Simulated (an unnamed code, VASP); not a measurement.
# Rh: VASP beside the unnamed code

```xyz
1
Lattice="0.0000 1.8979 1.8979 1.8979 0.0000 1.8979 1.8979 1.8979 0.0000" Properties=species:S:1:pos:R:3 pbc="T T T"
Rh    0.0000    0.0000    0.0000
```

Alike in both runs: task single point; functional LDA; k mesh 8 × 8 × 8; occupations gaussian, width 0.1 eV; no spin polarisation.

|  | VASP | unnamed code |
| --- | --- | --- |
| version | VASP 6.6.1 | unnamed code |
| potentials or method | VASP PAW LDA potentials, release 64 (Rh_pv) | scalar-relativistic, plane waves, PAW |
| plane-wave cutoff (eV) | 500 | 420 |
| valence electrons in the cell | 15 | 17 |

```tsv
	VASP	unnamed code	unnamed code less VASP
gap on the k mesh at the Fermi level (eV)	none	none	-
pressure (GPa)	-8.0	-8.9	-0.87
```

LDA's correlation is that of Perdew and Zunger in VASP and of Perdew and Wang (1992) in the unnamed code. A gap of «none» marks a metal or a gap that the smearing closes. VASP's potentials hold 15 valence electrons a cell and the unnamed code's 17, so a difference there can come from the potentials and not from the codes.

Cost of the runs:

|  | VASP | unnamed code |
| --- | --- | --- |
| wall time | not given | 1.1 s |
| run on | 1 core | 1 thread |
| processor | Intel Xeon 8481C | Intel Xeon at 2.3 GHz |
| launch command | `mpirun -np 1 vasp_std > vasp.out` | `dft run input.yaml --threads 1 --pin off --max-ram 3072MiB --backend cpu --events-out ev --progress --plain --runs-dir out` |

Each run was timed once on a host shared with other jobs, which can slow it. A time includes anything else that the run computed. The unnamed code was a development build. These times show the scale of the cost.
